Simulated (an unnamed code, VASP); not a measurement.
One calculation of SiGe2, two programs

Contents of INCAR:

```
ALGO = Normal
EDIFF = 1E-7
EDIFFG = -0.05
ENCUT = 600
GGA = PE
IBRION = 2
ISIF = 3
ISMEAR = 0
LASPH = T
LCHARG = F
LREAL = F
LWAVE = F
NELM = 100
NSW = 100
PREC = Accurate
SIGMA = 0.1
```

File KPOINTS:

```
k-points
0
Gamma
  6 6 6
```

Contents of POSCAR:

```
SiGe2
1.0
    0.0000000000      2.8914167062      2.8914167062
    2.8914167062      0.0000000000      2.8914167062
    2.8914167062      2.8914167062      0.0000000000
Si Ge
1 2
Direct
    0.0000000000      0.0000000000      0.0000000000
    0.7500000000      0.7500000000      0.7500000000
    0.2500000000      0.2500000000      0.2500000000
```

Input for the unnamed code:

```yaml
crystal:
  lattice:
    - [0.0, 2.8914167062, 2.8914167062]
    - [2.8914167062, 0.0, 2.8914167062]
    - [2.8914167062, 2.8914167062, 0.0]
  atoms:
    - { symbol: Si, position: [0.0, 0.0, 0.0] }
    - { symbol: Ge, position: [0.75, 0.75, 0.75] }
    - { symbol: Ge, position: [0.25, 0.25, 0.25] }
basis:
  ecutwfc: 420
kpoints:
  mp_grid: { grid: [6, 6, 6] }
hamiltonian:
  xc: pbe
scf:
  occupations: { method: gaussian, width: 0.1 }
output:
  forces: true
  stress: true
  eigenvalues: true
relax:
  adjacent_minimum: "off"
  f_tol: 0.05
  max_steps: 80
  cell: { stress_tol: 0.5 }
```

Alike in both runs: task relaxation of cell and atoms; functional PBE; k mesh 6 × 6 × 6; occupations gaussian, width 0.1 eV; no spin polarisation.

```csv
,VASP,unnamed code
version,VASP 6.6.1,unnamed code
potentials or method,"VASP PAW PBE potentials, release 64 (Si, Ge_d)","scalar-relativistic, plane waves, PAW"
plane-wave cutoff (eV),600,420
valence electrons in the cell,32,32
```

VASP gave:

```
gap on the k mesh at the Fermi level, each at its own relaxed structure (eV)  : none
relaxed volume (Å³/atom)                                                      : 20.13
relaxed length of the cell vector where the two differ most in proportion (Å) : 4.404
```

**Question.** Which values does the unnamed code return?

**Answer.** gap on the k mesh at the Fermi level, each at its own relaxed structure (eV): none; relaxed volume (Å³/atom): 20.00; relaxed length of the cell vector where the two differ most in proportion (Å): 4.394.

A gap of «none» marks a metal or a gap that the smearing closes.

Noted on VASP's run: the volume moved by over 15 %.
